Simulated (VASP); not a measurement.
# NbTe8Mo3 (P-3m1) in VASP: single point with PBE

Aim: the single point of NbTe8Mo3 with PBE.

Program: VASP 6.6.1. These are calculated values, not measurements. Logs are shortened: lines on timing, memory, paths and dates and some standing lists are left out, and cuts for length are marked.

**1. The cell of the first run**

It takes space group P-3m1 (No. 164, trigonal). The conventional cell has a = 7.111 Å, b = 7.111 Å, c = 7.973 Å, α = 90.00°, β = 90.00°, γ = 120.00°. Within 3.7 Å of Nb (site symmetry -3m) lie 6 Te at 2.79 Å and 6 Mo at 3.56 Å. Within 3.6 Å of Te (site symmetry 3m) lie 3 Mo at 2.74 Å and 6 Te at 3.56 Å. Within 3.7 Å of Te (site symmetry m) lie 2 Mo at 2.76 Å and 1 Nb at 2.79 Å and 6 Te at 3.51 to 3.60 Å. Mo (site symmetry 2/m) has 6 Te at 2.74 to 2.76 Å and 4 Mo at 3.56 Å and 2 Nb at 3.56 Å within 3.6 Å.

**2. Single point, PBE**

INCAR reads:

```
SYSTEM = NbTe8Mo3
PREC = Accurate ; ENCUT = 500
EDIFF = 1E-6 ; ISMEAR = 0
SIGMA = 0.1 ; LREAL = .False.
LASPH = .True. ; NELM = 120
ALGO = Normal ; ISIF = 2
LWAVE = .False. ; LCHARG = .False.
GGA = PE ; NBANDS = 64
GGA_COMPAT = .False.
```

KPOINTS reads:

```
regular mesh
0
Gamma
  6 6 6
  0 0 0
```

POSCAR reads:

```
NbTe8Mo3
1.0
    7.1111910479      0.0000000000      0.0000000000
   -3.5555955239      6.1584720987      0.0000000000
    0.0000000000      0.0000000000      7.9732415947
Nb Te Mo
1 8 3
Direct
    0.0000000000      0.0000000000      0.0000000000
    0.3333333333      0.6666666667      0.7717472078
    0.3375114898      0.1687557449      0.7665996355
    0.8312442551      0.6624885102      0.7665996355
    0.8312442551      0.1687557449      0.7665996355
    0.1687557449      0.8312442551      0.2334003645
    0.1687557449      0.3375114898      0.2334003645
    0.6624885102      0.8312442551      0.2334003645
    0.6666666667      0.3333333333      0.2282527922
    0.0000000000      0.5000000000      0.0000000000
    0.5000000000      0.5000000000      0.0000000000
    0.5000000000      0.0000000000      0.0000000000
```

Potentials or basis: VASP PAW PBE potentials, release 64 (Nb_sv, Te, Mo_sv).

Run with:

```console
$ cat potpaw_PBE.64/Nb_sv/POTCAR potpaw_PBE.64/Te/POTCAR potpaw_PBE.64/Mo_sv/POTCAR > POTCAR
$ mpirun -np 1 vasp_std > vasp.out
```

OUTCAR:

```text
SYSTEM = NbTe8Mo3
   PREC = Accurate
   ENCUT = 500
   EDIFF = 1E-6
   ISMEAR = 0
   LREAL = .False.
   LASPH = .True.
   NELM = 120
   ISIF = 2
   GGA = PE

 ion  position               nearest neighbor table
   1  0.000  0.000  0.000-   5 2.79   6 2.79   3 2.79   8 2.79   7 2.79   4 2.79
   2  0.333  0.667  0.772-  10 2.74  12 2.74  11 2.74   4 3.56   3 3.56   5 3.56   5 3.56   4 3.56
                             3 3.56
   3  0.338  0.169  0.767-  12 2.76  11 2.76   1 2.79   5 3.51   4 3.51   2 3.56   2 3.56   5 3.60
                             4 3.60
   4  0.831  0.662  0.767-  10 2.76  11 2.76   1 2.79   5 3.51   3 3.51   2 3.56   2 3.56   5 3.60
                             3 3.60
   5  0.831  0.169  0.767-  12 2.76  10 2.76   1 2.79   3 3.51   4 3.51   2 3.56   2 3.56   3 3.60
                             4 3.60
   6  0.169  0.831  0.233-  12 2.76  10 2.76   1 2.79   8 3.51   7 3.51   9 3.56   9 3.56   8 3.60
                             7 3.60
   7  0.169  0.338  0.233-  10 2.76  11 2.76   1 2.79   6 3.51   8 3.51   9 3.56   9 3.56   6 3.60
                             8 3.60
   8  0.662  0.831  0.233-  12 2.76  11 2.76   1 2.79   6 3.51   7 3.51   9 3.56   9 3.56   6 3.60
                             7 3.60
   9  0.667  0.333  0.228-  10 2.74  12 2.74  11 2.74   7 3.56   8 3.56   6 3.56   6 3.56   7 3.56
                             8 3.56
  10  0.000  0.500  0.000-   2 2.74   9 2.74   7 2.76   4 2.76   5 2.76   6 2.76
  11  0.500  0.500  0.000-   2 2.74   9 2.74   7 2.76   4 2.76   8 2.76   3 2.76
  12  0.500  0.000  0.000-   2 2.74   9 2.74   8 2.76   3 2.76   5 2.76   6 2.76

  LATTYP: Found a hexagonal cell.
 ALAT       =     7.1111910479
 C/A-ratio  =     1.1212244954

  Lattice vectors:

 A1 = (   7.1111910479,   0.0000000000,   0.0000000000)
 A2 = (  -3.5555955239,   6.1584720987,   0.0000000000)
 A3 = (   0.0000000000,   0.0000000000,   7.9732415947)

Analysis of symmetry for initial positions (statically):
=====================================================================
 Subroutine PRICEL returns:
 Original cell was already a primitive cell.

 Routine SETGRP: Setting up the symmetry group for a
 hexagonal supercell.

 Subroutine GETGRP returns: Found 12 space group operations
 (whereof 12 operations were pure point group operations)
 out of a pool of 24 trial point group operations.

The static configuration has the point symmetry D_3d.

Analysis of symmetry for dynamics (positions and initial velocities):
=====================================================================
 Subroutine PRICEL returns:
 Original cell was already a primitive cell.

 Routine SETGRP: Setting up the symmetry group for a
 hexagonal supercell.

 Subroutine GETGRP returns: Found 12 space group operations
 (whereof 12 operations were pure point group operations)
 out of a pool of 24 trial point group operations.

The dynamic configuration has the point symmetry D_3d.

 Subroutine INISYM returns: Found 12 space group operations
 (whereof 12 operations are pure point group operations),
 and found     1 'primitive' translations

----------------------------------------------------------------------------------------

                                     Primitive cell

  volume of cell :     349.1807

  direct lattice vectors                    reciprocal lattice vectors
     7.111191048  0.000000000  0.000000000     0.140623419  0.081188969  0.000000000
    -3.555595524  6.158472099  0.000000000     0.000000000  0.162377938  0.000000000
     0.000000000  0.000000000  7.973241595     0.000000000  0.000000000  0.125419503

  length of vectors
     7.111191048  7.111191048  7.973241595     0.162377938  0.162377938  0.125419503

  position of ions in fractional coordinates (direct lattice)
     0.000000000  0.000000000  0.000000000
     0.333333333  0.666666667  0.771747208
     0.337511490  0.168755745  0.766599636
     0.831244255  0.662488510  0.766599636
     0.831244255  0.168755745  0.766599636
     0.168755745  0.831244255  0.233400364
     0.168755745  0.337511490  0.233400364
     0.662488510  0.831244255  0.233400364
     0.666666667  0.333333333  0.228252792
     0.000000000  0.500000000  0.000000000
     0.500000000  0.500000000  0.000000000
     0.500000000  0.000000000  0.000000000

  ion indices of the primitive-cell ions
   primitive index   ion index
                 1           1
                 2           2
                 3           3
                 4           4
                 5           5
                 6           6
                 7           7
                 8           8
                 9           9
                10          10
                11          11
                12          12

----------------------------------------------------------------------------------------

 KPOINTS: regular mesh

Automatic generation of k-mesh.
 Grid dimensions read from file:
 generate k-points for:    6    6    6

 Generating k-lattice:

  Cartesian coordinates                     Fractional coordinates (reciprocal lattice)
     0.023437237  0.013531495  0.000000000     0.166666667  0.000000000  0.000000000
     0.000000000  0.027062990  0.000000000     0.000000000  0.166666667  0.000000000
     0.000000000  0.000000000  0.020903251     0.000000000  0.000000000  0.166666667

  Length of vectors
     0.027062990  0.027062990  0.020903251

  Shift w.r.t. Gamma in fractional coordinates (k-lattice)
     0.000000000  0.000000000  0.000000000

 Subroutine IBZKPT returns following result:
 ===========================================

 Found     34 irreducible k-points:

 Following reciprocal coordinates:
            Coordinates               Weight
  0.000000  0.000000  0.000000      1.000000
  0.166667  0.000000  0.000000      6.000000
  0.333333  0.000000  0.000000      6.000000
  0.500000 -0.000000  0.000000      3.000000
  0.166667  0.166667  0.000000      6.000000
  0.333333  0.166667  0.000000     12.000000
[... 16 lines left out ...]
  0.500000 -0.000000  0.333333      6.000000
  0.166667  0.166667  0.333333     12.000000
 [... further k-points ...]
   k-points           NKPTS =     34   k-points in BZ     NKDIM =     34   number of bands    NBANDS=     64
   number of dos      NEDOS =    301   number of ions     NIONS =     12
   total plane-waves  NPLWV = 174960
   dimension x,y,z NGX =    54 NGY =   54 NGZ =   60
   dimension x,y,z NGXF=   108 NGYF=  108 NGZF=  120
   ions per type =               1   8   3
   NGX,Y,Z   is equivalent  to a cutoff of  12.62, 12.62, 12.51 a.u.
   NGXF,Y,Z  is equivalent  to a cutoff of  25.25, 25.25, 25.02 a.u.
 SYSTEM =  NbTe8Mo3
   PREC   = accura    normal or accurate (medium, high low for compatibility)
   ISTART =      0    job   : 0-new  1-cont  2-samecut
   ICHARG =      2    charge: 1-file 2-atom 10-const
   ISPIN  =      1    spin polarized calculation?
   LNONCOLLINEAR =      F non collinear calculations
   LSORBIT =      F    spin-orbit coupling
   LASPH  =      T    aspherical Exc in radial PAW
   ENCUT  =  500.0 eV  36.75 Ry    6.06 a.u.  12.97 12.97 14.54*2*pi/ulx,y,z
   NELM   =    120;   NELMIN=  2; NELMDL= -5     # of ELM steps
   EDIFF  = 0.1E-05   stopping-criterion for ELM
   LREAL  =      F    real-space projection
   EDIFFG = 0.1E-04   stopping-criterion for IOM
   NSW    =      0    number of steps for IOM
   IBRION =     -1    ionic relax: 0-MD 1-quasi-New 2-CG
   NFREE  =      0    steps in history (QN), initial steepest desc. (CG)
   ISIF   =      2    stress and relaxation
   ISYM   =      2    0-nonsym 1-usesym 2-fastsym
   POTIM  = 0.5000    time-step for ionic-motion
   TEBEG  =    0.0;   TEEND  =   0.0 temperature during run
   PSTRESS=    0.0 pullay stress
   NELECT =     103.0000    total number of electrons
   NUPDOWN=      -1.0000    fix difference up-down
   EMIN   =  10.00;   EMAX   =-10.00  energy-range for DOS
   EFERMI =   0.00;   METHOD = LEGACY
   ISMEAR =     0;   SIGMA  =   0.10  broadening in eV -4-tet -1-fermi 0-gaus
   EFERMI_NEDOS =   21; number of points for ismear=-14 and -15
   IALGO  =     38    algorithm
   IMIX   =      4    mixing-type and parameters
     AMIX     =   0.40;   BMIX     =  1.00
     AMIX_MAG =   1.60;   BMIX_MAG =  1.00
  volume/ion in A,a.u.               =      29.10       196.37
  Fermi-wavevector in a.u.,A,eV,Ry     =   1.089776  2.059378 16.158432  1.187611
  Thomas-Fermi vector in A             =   2.225986
   LORBIT       =      0    0 simple, 1 ext, 2 COOP (PROOUT), +10 PAW based schemes
   GGA     = PE    functional components
   LHFCALC =     F    Hartree Fock is set to
   AEXX    =    0.0000 exact exchange contribution
   IVDW    =     0    specifies the selected vdW correction
   LEPSILON=     F    determine dielectric tensor
   LRPA    =     F    only Hartree local field effects (RPA)
 non-spin polarized calculation
 Gauss-broadening in eV      SIGMA  =   0.10
  energy-cutoff  :      500.00
  volume of cell :      349.18
 maximum number of plane-waves:      8898
 NGX is ok and might be reduce to    54

 number of electron     103.0000003 magnetization

 Free energy of the ion-electron system (eV)
  ---------------------------------------------------
  ext. energy  EPLUGINS =         0.00000000
  ---------------------------------------------------
  free energy    TOTEN  =       -70.47861139 eV

  energy without entropy =      -70.46172669  energy(sigma->0) =      -70.47016904

 E-fermi :   6.7310     XC(G=0):  -9.5071

 val. band max:        6.7302526958   @ k =   0.3333   0.1667   0.5000
 cond. band min:       6.7588174828   @ k =  -0.1667   0.5000   0.3333
 fundamental gap:      0.0285647870
 Fermi energy:         6.7310061237

 k-point     1 :       0.0000    0.0000    0.0000
  band No.  band energies     occupation
      1     -54.4630      2.00000
      2     -54.4568      2.00000
      3     -54.4568      2.00000
      4     -48.6274      2.00000
      5     -28.6976      2.00000
      6     -28.6189      2.00000
[... 1573 lines left out ...]
     62       8.9338      0.00000
     63       9.1857      0.00000

 [... further k-points ...]

 [bands above 63 left out]

------------------------ aborting loop because EDIFF is reached ----------------------------------------

  FORCE on cell =-STRESS in cart. coord.  units (eV):
  Direction    XX          YY          ZZ          XY          YZ          ZX
  --------------------------------------------------------------------------------------
  -------------------------------------------------------------------------------------
  Total       -0.1025863     -0.1025863      0.0844219     -0.0000000      0.0000000     -0.0000000
  in kB       -0.4707060     -0.4707060      0.3873605     -0.0000000      0.0000000     -0.0000000
  external PRESSURE =      -0.1846838 kB  Pullay stress =       0.0000000 kB

 VOLUME and BASIS-vectors are now :
 -----------------------------------------------------------------------------
  energy-cutoff  :      500.00
  volume of cell :      349.18
      direct lattice vectors                 reciprocal lattice vectors
     7.111191048  0.000000000  0.000000000     0.140623419  0.081188969  0.000000000
    -3.555595524  6.158472099  0.000000000     0.000000000  0.162377938  0.000000000
     0.000000000  0.000000000  7.973241595     0.000000000  0.000000000  0.125419503

 POSITION                                       TOTAL-FORCE (eV/Angst)
 -----------------------------------------------------------------------------------
      0.00000      0.00000      0.00000        -0.000000      0.000000      0.000000
     -0.00000      4.10565      6.15333        -0.000000      0.000000     -0.013179
      1.80008      1.03928      6.11228        -0.006229     -0.003596     -0.006829
      3.55560      4.07992      6.11228         0.000000      0.007193     -0.006829
      5.31111      1.03928      6.11228         0.006229     -0.003596     -0.006829
     -1.75551      5.11919      1.86096        -0.006229      0.003596      0.006829
      0.00000      2.07856      1.86096        -0.000000     -0.007193      0.006829
      1.75551      5.11919      1.86096         0.006229      0.003596      0.006829
      3.55560      2.05282      1.81991        -0.000000     -0.000000      0.013179
     -1.77780      3.07924      0.00000        -0.000000      0.000000      0.000000
      1.77780      3.07924      0.00000        -0.000000      0.000000      0.000000
      3.55560      0.00000      0.00000        -0.000000      0.000000      0.000000
 -----------------------------------------------------------------------------------
    total drift:                                0.000000     -0.000000      0.000000

  FREE ENERGIE OF THE ION-ELECTRON SYSTEM (eV)
  ---------------------------------------------------
  free  energy   TOTEN  =       -70.4786113913 eV

  energy  without entropy=      -70.4617266872  energy(sigma->0) =      -70.47016904
```

It took 15 min on 1 thread of Oxide Virtual Turin-like, shared host; peak memory 0.79 GiB.

Results:

```
Free energy            : -70.4786 eV
Pressure               : 0.0 GPa
Largest force          : 0.013 eV/Å
Band gap on the k mesh : zero (an odd number of electrons rules out a gap without spin polarisation)
```

Forces on the atoms (eV/Å):
```
Nb   0.000  0.000  0.000
Te   0.000  0.000 -0.013
Te  -0.006 -0.004 -0.007
Te   0.000  0.007 -0.007
Te   0.006 -0.004 -0.007
Te  -0.006  0.004  0.007
Te   0.000 -0.007  0.007
Te   0.006  0.004  0.007
Te   0.000  0.000  0.013
Mo   0.000  0.000  0.000
Mo   0.000  0.000  0.000
Mo   0.000  0.000  0.000
```

Caveat: spin-orbit coupling is left out, which moves the levels of the heavy elements; this functional lacks dispersion, which binds layers or chains, so the pressure and a relaxed spacing across them are unreliable; an odd number of electrons without spin polarisation forces a metal; a magnetic or distorted state may lie lower.

The gap in the log of VASP goes by the Fermi energy; the results here count the filled bands.